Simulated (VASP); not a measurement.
Write the native input for VASP 6.6.1 that does the following.

```yaml
Task: single point
Functional: revPBE
Potentials_or_basis: VASP PAW PBE potentials, release 64 (Ni)
Cutoff: 520 eV
k_mesh: 18 × 18 × 18
Occupations: fermi-dirac, width 0.1 eV
Spin: no spin polarisation
Dipole_correction: no
Further_INCAR_settings: ALGO = Normal; EDIFF = 1e-07; NBANDS = 11
```

The structure of Ni lies in POSCAR:

```
Ni
1.0
   -1.4617263399      1.4617263399      1.4617263399
    1.4617263399     -1.4617263399      1.4617263399
    1.4617263399      1.4617263399     -1.4617263399
Ni
1
Direct
    0.0000000000      0.0000000000      0.0000000000
```

This cell differs from its parent crystal: volume scaled by 1.12.

These files were run (other wordings do the same):

INCAR

```
PREC = Accurate ; ENCUT = 520
EDIFF = 1E-7 ; ISMEAR = -1
SIGMA = 0.1 ; LREAL = F
LASPH = T ; NELM = 80
ALGO = Normal ; ISIF = 2
LWAVE = F ; LCHARG = T
GGA = RE ; LELF = T
LVHAR = T ; NBANDS = 11
```

KPOINTS

```
regular mesh
0
Gamma
  18 18 18
```

Potentials or basis: VASP PAW PBE potentials, release 64 (Ni).

Command:

```sh
$ cat potpaw_PBE.64/Ni/POTCAR > POTCAR
$ mpirun -np 1 vasp_std > vasp.out
```

Results of the run:

The pressure is -15.2 GPa and the band gap on the k mesh is zero (band 5 reaches 7.77 eV, above the bottom of band 6 at 6.96 eV).

Caveat: the PAW data sets were made with another functional, which shifts forces and pressure a little; the run has no spin polarisation.

It took 41 s on 1 thread of Intel Xeon 8259CL, on a shared host, peak memory 0.14 GiB.
